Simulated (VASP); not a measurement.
The system is SiSO, a slab with vacuum.

```
CELL_PARAMETERS angstrom
2.99029 0.00000 0.00000
-1.49515 2.58967 0.00000
0.00000 0.00000 28.40598
ATOMIC_POSITIONS crystal
Si 0.00000 0.00000 0.32273
O 0.33333 0.66667 0.35292
S 0.66667 0.33333 0.27485
```

Base run:

- Program: VASP 6.6.1
- Functional: HSE06
- Potentials or basis: VASP PAW PBE potentials, release 64 (Si, O, S)
- Cutoff: 520 eV
- k mesh: 6 × 6 × 1
- Occupations: gaussian, width 0.01 eV
- Spin: no spin polarisation

Its results: band gap on the k mesh 2.38 eV; largest force 0.195 eV/Å.

The run is repeated on the same cell with these changes: functional from HSE06 to PBE0; further incar settings from ALGO = Normal; EDIFF = 1e-06; NBANDS = 15 to ALGO = Normal; EDIFF = 1e-07; NBANDS = 15. What comes out?

Band gap on the k mesh 3.13 eV; largest force 0.201 eV/Å.

Caveats: the PAW data sets were made with another functional, which shifts forces and pressure a little.

A k mesh can miss the band edges.

Wall-clock times with 3 atoms in the input: HSE06 single point, 8.6 min; PBE0 single point, 17 min. They ran on one MPI rank of Intel Xeon Platinum 8488C (Sapphire Rapids). Launch command: `mpirun -np 1 vasp_std > vasp.out`. This isn't a like-for-like benchmark. The hosts were shared, so the times are rough.
